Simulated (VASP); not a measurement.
# W3N4: single point with LDA

W3N4:

```xyz
7
Lattice="4.1712 0.0000 0.0000 0.0000 4.1712 0.0000 0.0000 0.0000 4.1712" Properties=species:S:1:pos:R:3 pbc="T T T"
N     2.0856    2.0856    2.0856
N     2.0856    0.0000    0.0000
N     0.0000    2.0856    0.0000
N     0.0000    0.0000    2.0856
W     2.0856    2.0856    0.0000
W     0.0000    2.0856    2.0856
W     2.0856    0.0000    2.0856
```

| Quantity | Value |
| --- | --- |
| Program | VASP 6.6.1 |
| Task | single point |
| Functional | LDA |
| Potentials or basis | VASP PAW LDA potentials, release 64 (N, W_sv) |
| Cutoff | 520 eV |
| k mesh | 8 × 8 × 8 |
| Occupations | fermi-dirac, width 0.1 eV |
| Spin | no spin polarisation |
| Dipole correction | no |
| k mesh for the DOS | 12 × 12 × 12 |
| Occupations for the DOS | tetrahedron |
| Further INCAR settings | ALGO = Normal; EDIFF = 1e-07 |

```json
{
  "Valence electrons inside the program's atomic spheres": "N 3.85, 3.70 (each value once); W 12.14"
}
```

Levels at points of the mesh, in eV from the Fermi level:
| k point | band 29 | band 30 | band 31 | band 32 | band 33 | band 34 |
| --- | --- | --- | --- | --- | --- | --- |
| (0.00, 0.00, 0.00) | -2.04 | -2.04 | -2.04 | -0.81 | -0.81 | -0.81 |
| (0.50, 0.00, 0.00) | -3.32 | -1.66 | -0.01 | 0.02 | 0.02 | 0.27 |
| (0.50, 0.50, 0.00) | -0.51 | 0.37 | 0.40 | 0.58 | 0.58 | 1.33 |
| (0.50, 0.50, 0.50) | 1.18 | 1.18 | 1.18 | 1.74 | 1.74 | 1.74 |

Wall time 80 s on 1 thread of Intel(R) Xeon(R) 6975P-C (Granite Rapids) (shared host), peak memory 0.27 GiB.

Caveat: spin-orbit coupling is left out, which moves the levels of the heavy elements.
